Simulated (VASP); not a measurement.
# MnO in VASP: notebook

Aim: see how the results for MnO move with the level of theory and the settings. Levels: HSE06, r2SCAN0, PBE. Tasks: single point.

All numbers are computed with VASP 6.6.1; they aren't measurements. Logs are shortened: lines on timing, memory, paths and dates and some standing lists are left out, and cuts for length are marked.

## Step 1: The cell of the first run

It takes space group F-43m (No. 216, cubic). The conventional cell has a = 4.786 Å, b = 4.786 Å, c = 4.786 Å, α = 90.00°, β = 90.00°, γ = 90.00°. Within 2.7 Å of Mn (site symmetry -43m) lie 4 O at 2.07 Å. O (site symmetry -43m) has 4 Mn at 2.07 Å within 2.7 Å.

## Step 2: Single point, HSE06, collinear spin, ferromagnetic start

POSCAR reads:

```
MnO
1.0
    0.0000000000      2.3928163839      2.3928163839
    2.3928163839      0.0000000000      2.3928163839
    2.3928163839      2.3928163839      0.0000000000
Mn O
1 1
Direct
    0.0000000000      0.0000000000      0.0000000000
    0.2500000000      0.2500000000      0.2500000000
```

INCAR.step1 reads:

```
SYSTEM = MnO
PREC = Accurate
ENCUT = 520
EDIFF = 1E-5
ISMEAR = -1
SIGMA = 0.05
LREAL = .FALSE.
LASPH = .TRUE.
NELM = 150
ALGO = Normal
ISIF = 2
LWAVE = .TRUE.
LCHARG = .FALSE.
ISPIN = 2
MAGMOM = 4 0
LORBIT = 11
LMAXMIX = 4
NBANDS = 20
GGA = PE
```

INCAR.step2 reads:

```
SYSTEM = MnO
PREC = Accurate
ENCUT = 520
EDIFF = 1E-6
ISMEAR = -1
SIGMA = 0.05
LREAL = .FALSE.
LASPH = .TRUE.
NELM = 150
ALGO = Normal
ISIF = 2
LWAVE = .FALSE.
LCHARG = .FALSE.
ISPIN = 2
MAGMOM = 4 0
LORBIT = 11
LMAXMIX = 4
GGA = PE
LHFCALC = .TRUE.
HFSCREEN = 0.2079
PRECFOCK = Normal
NBANDS = 20
ISTART = 1
```

KPOINTS reads:

```
Automatic mesh
0
G
  5 5 5
  0 0 0
```

Potentials or basis: VASP PAW PBE potentials, release 64 (Mn_pv, O).

Launch:

```sh
$ cat potpaw_PBE.64/Mn_pv/POTCAR potpaw_PBE.64/O/POTCAR > POTCAR
$ cp INCAR.step1 INCAR
$ mpirun -np 1 vasp_std > vasp.out
$ cp INCAR.step2 INCAR
$ mpirun -np 1 vasp_std > vasp.out
```

OUTCAR:

```text
SYSTEM = MnO
   PREC = Accurate
   ENCUT = 520
   EDIFF = 1E-6
   ISMEAR = -1
   LREAL = .FALSE.
   LASPH = .TRUE.
   NELM = 150
   ISIF = 2
   ISPIN = 2
   LORBIT = 11
   GGA = PE
   LHFCALC = .TRUE.
   HFSCREEN = 0.2079
   PRECFOCK = Normal
   ISTART = 1

 ion  position               nearest neighbor table
   1  0.000  0.000  0.000-   2 2.07   2 2.07   2 2.07   2 2.07
   2  0.250  0.250  0.250-   1 2.07   1 2.07   1 2.07   1 2.07

  LATTYP: Found a face centered cubic cell.
 ALAT       =     4.7856327678

  Lattice vectors:

 A1 = (   0.0000000000,   2.3928163839,   2.3928163839)
 A2 = (   2.3928163839,   0.0000000000,   2.3928163839)
 A3 = (   2.3928163839,   2.3928163839,   0.0000000000)

Analysis of symmetry for initial positions (statically):
=====================================================================
 Subroutine PRICEL returns:
 Original cell was already a primitive cell.

 Routine SETGRP: Setting up the symmetry group for a
 face centered cubic supercell.

 Subroutine GETGRP returns: Found 24 space group operations
 (whereof 24 operations were pure point group operations)
 out of a pool of 48 trial point group operations.

The static configuration has the point symmetry T_d .

Analysis of symmetry for dynamics (positions and initial velocities):
=====================================================================
 Subroutine PRICEL returns:
 Original cell was already a primitive cell.

 Routine SETGRP: Setting up the symmetry group for a
 face centered cubic supercell.

 Subroutine GETGRP returns: Found 24 space group operations
 (whereof 24 operations were pure point group operations)
 out of a pool of 48 trial point group operations.

The dynamic configuration has the point symmetry T_d .

Analysis of structural, dynamic, and magnetic symmetry:
=====================================================================
 Subroutine PRICEL returns:
 Original cell was already a primitive cell.

 Routine SETGRP: Setting up the symmetry group for a
 face centered cubic supercell.

 Subroutine GETGRP returns: Found 24 space group operations
 (whereof 24 operations were pure point group operations)
 out of a pool of 48 trial point group operations.

The overall configuration has the point symmetry T_d .

 Subroutine INISYM returns: Found 24 space group operations
 (whereof 24 operations are pure point group operations),
 and found     1 'primitive' translations

----------------------------------------------------------------------------------------

                                     Primitive cell

  volume of cell :      27.4005

  direct lattice vectors                    reciprocal lattice vectors
     0.000000000  2.392816384  2.392816384    -0.208958783  0.208958783  0.208958783
     2.392816384  0.000000000  2.392816384     0.208958783 -0.208958783  0.208958783
     2.392816384  2.392816384  0.000000000     0.208958783  0.208958783 -0.208958783

  length of vectors
     3.383953382  3.383953382  3.383953382     0.361927229  0.361927229  0.361927229

  position of ions in fractional coordinates (direct lattice)
     0.000000000  0.000000000  0.000000000
     0.250000000  0.250000000  0.250000000

  ion indices of the primitive-cell ions
   primitive index   ion index
                 1           1
                 2           2

----------------------------------------------------------------------------------------

 KPOINTS: Automatic mesh

Automatic generation of k-mesh.
 Grid dimensions read from file:
 generate k-points for:    5    5    5

 Generating k-lattice:

  Cartesian coordinates                     Fractional coordinates (reciprocal lattice)
    -0.041791757  0.041791757  0.041791757     0.200000000  0.000000000  0.000000000
     0.041791757 -0.041791757  0.041791757     0.000000000  0.200000000  0.000000000
     0.041791757  0.041791757 -0.041791757     0.000000000  0.000000000  0.200000000

  Length of vectors
     0.072385446  0.072385446  0.072385446

  Shift w.r.t. Gamma in fractional coordinates (k-lattice)
     0.000000000  0.000000000  0.000000000

 Subroutine IBZKPT returns following result:
 ===========================================

 Found     10 irreducible k-points:

 Following reciprocal coordinates:
            Coordinates               Weight
  0.000000  0.000000  0.000000      1.000000
  0.200000  0.000000  0.000000      8.000000
  0.400000  0.000000  0.000000      8.000000
  0.200000  0.200000  0.000000      6.000000
  0.400000  0.200000  0.000000     24.000000
 -0.400000  0.200000  0.000000     24.000000
 -0.200000  0.200000  0.000000     12.000000
  0.400000  0.400000  0.000000      6.000000
 -0.400000  0.400000  0.000000     12.000000
 -0.400000  0.400000  0.200000     24.000000
   k-points           NKPTS =     10   k-points in BZ     NKDIM =    125   number of bands    NBANDS=     20
   number of dos      NEDOS =    301   number of ions     NIONS =      2
   total plane-waves  NPLWV =  21952
   dimension x,y,z NGX =    28 NGY =   28 NGZ =   28
   dimension x,y,z NGXF=    56 NGYF=   56 NGZF=   56
   ions per type =               1   1
   NGX,Y,Z   is equivalent  to a cutoff of  13.76, 13.76, 13.76 a.u.
   NGXF,Y,Z  is equivalent  to a cutoff of  27.51, 27.51, 27.51 a.u.
 SYSTEM =  MnO
   PREC   = accura    normal or accurate (medium, high low for compatibility)
   ISTART =      1    job   : 0-new  1-cont  2-samecut
   ICHARG =      0    charge: 1-file 2-atom 10-const
   ISPIN  =      2    spin polarized calculation?
   LNONCOLLINEAR =      F non collinear calculations
   LSORBIT =      F    spin-orbit coupling
   LASPH  =      T    aspherical Exc in radial PAW
   ENCUT  =  520.0 eV  38.22 Ry    6.18 a.u.   6.29  6.29  6.29*2*pi/ulx,y,z
   NELM   =    150;   NELMIN=  2; NELMDL=  0     # of ELM steps
   EDIFF  = 0.1E-05   stopping-criterion for ELM
   LREAL  =      F    real-space projection
   EDIFFG = 0.1E-04   stopping-criterion for IOM
   NSW    =      0    number of steps for IOM
   IBRION =     -1    ionic relax: 0-MD 1-quasi-New 2-CG
   NFREE  =      0    steps in history (QN), initial steepest desc. (CG)
   ISIF   =      2    stress and relaxation
   ISYM   =      3    0-nonsym 1-usesym 2-fastsym
   POTIM  = 0.5000    time-step for ionic-motion
   TEBEG  =    0.0;   TEEND  =   0.0 temperature during run
   PSTRESS=    0.0 pullay stress
   NELECT =      19.0000    total number of electrons
   NUPDOWN=      -1.0000    fix difference up-down
   EMIN   =  10.00;   EMAX   =-10.00  energy-range for DOS
   EFERMI =   0.00;   METHOD = LEGACY
   ISMEAR =    -1;   SIGMA  =   0.05  broadening in eV -4-tet -1-fermi 0-gaus
   EFERMI_NEDOS =   21; number of points for ismear=-14 and -15
   IALGO  =     38    algorithm
   IMIX   =      1    mixing-type and parameters
     AMIX     =   0.40;   BMIX     =  1.00
     AMIX_MAG =   1.60;   BMIX_MAG =  1.00
  volume/ion in A,a.u.               =      13.70        92.45
  Fermi-wavevector in a.u.,A,eV,Ry     =   1.449016  2.738244 28.567456  2.099649
  Thomas-Fermi vector in A             =   2.566791
   LORBIT       =     11    0 simple, 1 ext, 2 COOP (PROOUT), +10 PAW based schemes
   GGA     = PE    functional components
   LHFCALC =     T    Hartree Fock is set to
   PRECFOCK=normal    Normal, Fast or Accurate (Low or Medium for compatibility)
   ENCUT4O =  -1.0   cutoff for four orbital integrals eV
   NKREDX  =     1    reduce k-point grid by
   NKREDY  =     1    reduce k-point grid by
   NKREDZ  =     1    reduce k-point grid by
   AEXX    =    0.2500 exact exchange contribution
   HFSCREEN=    0.2079 screening length (either q_TF or 0.3 A-1)
   HFSCREENC=   0.2079 screening length for correlation (either q_TF or 0.3 A-1)
   ENCUTFOCK=  -1.0 apply spherical cutoff to Coloumb kernel
   IVDW    =     0    specifies the selected vdW correction
   LEPSILON=     F    determine dielectric tensor
   LRPA    =     F    only Hartree local field effects (RPA)
 spin polarized calculation
  energy-cutoff  :      520.00
  volume of cell :       27.40
 maximum number of plane-waves:       750
 NGX is ok and might be reduce to    28
  NGX = 20; NGY = 20; NGZ = 20

 number of electron      19.0000003 magnetization       5.0005079

 Free energy of the ion-electron system (eV)
  ---------------------------------------------------
  ext. energy  EPLUGINS =         0.00000000
  ---------------------------------------------------
  free energy    TOTEN  =       -23.68770259 eV

  energy without entropy =      -23.68741240  energy(sigma->0) =      -23.68755749

 E-fermi :   4.2627     XC(G=0):  -8.5353

 val. band max:        4.0876475257   @ k =   0.0000   0.0000   0.0000
 cond. band min:       4.3781911438   @ k =   0.0000   0.0000   0.0000
 fundamental gap:      0.2905436181
 Fermi energy:         4.2627467057

 spin component 1

 k-point     1 :       0.0000    0.0000    0.0000
  band No.  band energies     occupation
      1     -49.5639      1.00000
      2     -49.5639      1.00000
      3     -49.5639      1.00000
      4     -16.7327      1.00000
      5      -2.2702      1.00000
      6      -2.2702      1.00000
[... 12 lines left out ...]
     19      23.3434      0.00000
     20      23.3434      0.00000

 k-point     2 :       0.2000    0.0000    0.0000
  band No.  band energies     occupation
      1     -49.5743      1.00000
      2     -49.5656      1.00000
      3     -49.5656      1.00000
      4     -16.5699      1.00000
      5      -2.5774      1.00000
      6      -2.1258      1.00000
[... 12 lines left out ...]
     19      22.5369      0.00000
     20      27.8520      0.00000
[... 142 lines left out ...]
      2     -49.5794      1.00000
      3     -49.5741      1.00000
      4     -16.1237      1.00000
      5      -2.7765      1.00000
      6      -1.3188      1.00000
[... 12 lines left out ...]
     19      28.2239      0.00000
     20      28.3735      0.00000

 k-point    10 :      -0.4000    0.4000    0.2000
  band No.  band energies     occupation
      1     -49.5881      1.00000
      2     -49.5797      1.00000
      3     -49.5736      1.00000
      4     -16.1550      1.00000
      5      -2.5375      1.00000
      6      -1.7805      1.00000
[... 12 lines left out ...]
     19      26.9888      0.00000
     20      28.3499      0.00000
 Fermi energy:         4.2627467057

 spin component 2

 k-point     1 :       0.0000    0.0000    0.0000
  band No.  band energies     occupation
      1     -42.8460      1.00000
      2     -42.8460      1.00000
      3     -42.8460      1.00000
      4     -16.2452      1.00000
      5      -0.1063      1.00000
      6      -0.1063      1.00000
[... 12 lines left out ...]
     19      25.0960      0.00000
     20      25.0960      0.00000

 k-point     2 :       0.2000    0.0000    0.0000
  band No.  band energies     occupation
      1     -42.8631      1.00000
      2     -42.8487      1.00000
      3     -42.8487      1.00000
      4     -16.0802      1.00000
      5      -0.8722      1.00000
      6      -0.0510      1.00000
[... 12 lines left out ...]
     19      24.2977      0.00000
     20      28.9224      0.00000
[... 143 lines left out ...]
      3     -42.8628      1.00000
      4     -15.6216      1.00000
      5      -1.4254      1.00000
      6      -0.3651      1.00000
[... 12 lines left out ...]
     19      28.8764      0.00000
     20      29.8413      0.00000

 k-point    10 :      -0.4000    0.4000    0.2000
  band No.  band energies     occupation
      1     -42.8860      1.00000
      2     -42.8712      1.00000
      3     -42.8619      1.00000
      4     -15.6540      1.00000
      5      -1.2379      1.00000
      6      -0.5323      1.00000
[... 12 lines left out ...]
     19      28.1376      0.00000
     20      29.1223      0.00000

------------------------ aborting loop because EDIFF is reached ----------------------------------------

  FORCE on cell =-STRESS in cart. coord.  units (eV):
  Direction    XX          YY          ZZ          XY          YZ          ZX
  --------------------------------------------------------------------------------------
  -------------------------------------------------------------------------------------
  Total        0.1112876      0.1112876      0.1112876     -0.0000000     -0.0000000      0.0000000
  in kB        6.5072774      6.5072774      6.5072774     -0.0000000     -0.0000000      0.0000000
  external PRESSURE =       6.5072774 kB  Pullay stress =       0.0000000 kB

 VOLUME and BASIS-vectors are now :
 -----------------------------------------------------------------------------
  energy-cutoff  :      520.00
  volume of cell :       27.40
      direct lattice vectors                 reciprocal lattice vectors
     0.000000000  2.392816384  2.392816384    -0.208958783  0.208958783  0.208958783
     2.392816384  0.000000000  2.392816384     0.208958783 -0.208958783  0.208958783
     2.392816384  2.392816384  0.000000000     0.208958783  0.208958783 -0.208958783

 POSITION                                       TOTAL-FORCE (eV/Angst)
 -----------------------------------------------------------------------------------
      0.00000      0.00000      0.00000         0.000000      0.000000      0.000000
      1.19641      1.19641      1.19641        -0.000000     -0.000000     -0.000000
 -----------------------------------------------------------------------------------
    total drift:                                0.000006      0.000005      0.000004

  FREE ENERGIE OF THE ION-ELECTRON SYSTEM (eV)
  ---------------------------------------------------
  free  energy   TOTEN  =       -23.6877025876 eV

  energy  without entropy=      -23.6874123951  energy(sigma->0) =      -23.68755749

 total charge

# of ion       s       p       d       tot
------------------------------------------
    1        0.227   6.216   4.934  11.377
    2        1.551   3.500   0.000   5.051
--------------------------------------------------
tot          1.778   9.716   4.934  16.428

 magnetization (x)

# of ion       s       p       d       tot
------------------------------------------
    1        0.026   0.049   4.473   4.549
    2        0.013   0.138   0.000   0.151
--------------------------------------------------
tot          0.040   0.187   4.473   4.700
```

Run time: 20 min. Hardware: 1 thread of Intel Xeon Platinum 8375C at 2.90GHz (Ice Lake), shared host; peak memory 0.29 GiB.

What came out:

```
Free energy                                           : -23.6877 eV
Pressure                                              : 0.7 GPa
Band gap on the k mesh                                : 0.29 eV
Net moment                                            : 5.00 μB per cell
Site moments                                          : Mn +4.55; O +0.15 μB
Valence electrons inside the program's atomic spheres : Mn 11.38; O 5.05
```

Caveat: the k points lie up to 0.45 Å⁻¹ apart; the PAW data sets were made with another functional, which shifts forces and pressure a little; a cell with one magnetic atom can't hold antiferromagnetic order, which such compounds often take.

## Step 3: Single point, r2SCAN0, collinear spin, ferromagnetic start

This run uses another cell than the first one, of 14.46 Å³/atom.

POSCAR reads:

```
MnO
1.0
    0.0000000000      2.4365134300      2.4365134300
    2.4365134300      0.0000000000      2.4365134300
    2.4365134300      2.4365134300      0.0000000000
Mn O
1 1
Direct
    0.0000000000      0.0000000000      0.0000000000
    0.2500000000      0.2500000000      0.2500000000
```

INCAR.step1 reads:

```
PREC = Accurate ; ENCUT = 520
EDIFF = 1E-5 ; ISMEAR = -1
SIGMA = 0.05 ; LREAL = False
LASPH = True ; NELM = 150
ALGO = Normal ; ISIF = 2
LWAVE = True ; LCHARG = False
ISPIN = 2 ; MAGMOM = 4 0
LORBIT = 11 ; LMAXMIX = 4
NBANDS = 20 ; GGA = PE
```

INCAR.step2 reads:

```
PREC = Accurate ; ENCUT = 520
EDIFF = 1E-7 ; ISMEAR = -1
SIGMA = 0.05 ; LREAL = False
LASPH = True ; NELM = 150
ALGO = Normal ; ISIF = 2
LWAVE = False ; LCHARG = False
ISPIN = 2 ; MAGMOM = 4 0
LORBIT = 11 ; LMAXMIX = 4
METAGGA = R2SCAN ; LHFCALC = True
AEXX = 0.25 ; LMIXTAU = True
PRECFOCK = Normal ; NBANDS = 20
ISTART = 1
```

KPOINTS reads:

```
Automatic mesh
0
Gamma
  5 5 5
```

Potentials or basis: VASP PAW PBE potentials, release 64 (Mn_pv, O).

Launch:

```sh
$ cat potpaw_PBE.64/Mn_pv/POTCAR potpaw_PBE.64/O/POTCAR > POTCAR
$ cp INCAR.step1 INCAR
$ mpirun -np 1 vasp_std > vasp.out
$ cp INCAR.step2 INCAR
$ mpirun -np 1 vasp_std > vasp.out
```

Wall time 38 min (1 thread of AMD EPYC 7R13 (Zen 3), shared host); peak memory 0.16 GiB.

Results (log left out):

* Free energy: -31.5485 eV
* Pressure: -7.0 GPa
* Band gap on the k mesh: 1.49 eV
* Net moment: 5.00 μB per cell
* Site moments: Mn +4.59; O +0.14 μB
* Valence electrons inside the program's atomic spheres: Mn 11.32; O 5.04

Levels at points of the mesh, in eV from the valence-band top:
Spin up:
```csv
k point,band 9,band 10,band 11,band 12,band 13,band 14,band 15,band 16
"(0.00, 0.00, 0.00)",-3.48,0.00,0.00,0.00,1.49,15.35,15.35,15.35
```
Spin down:
```csv
k point,band 3,band 4,band 5,band 6,band 7,band 8,band 9,band 10,band 11,band 12
"(0.00, 0.00, 0.00)",-47.06,-20.39,-3.64,-3.64,-3.64,2.88,6.96,6.96,8.71,8.71
```

Caveat: the k points lie up to 0.45 Å⁻¹ apart; the PAW data sets were made with another functional, which shifts forces and pressure a little; a cell with one magnetic atom can't hold antiferromagnetic order, which such compounds often take.

(Part 1 of 2 ends here.)
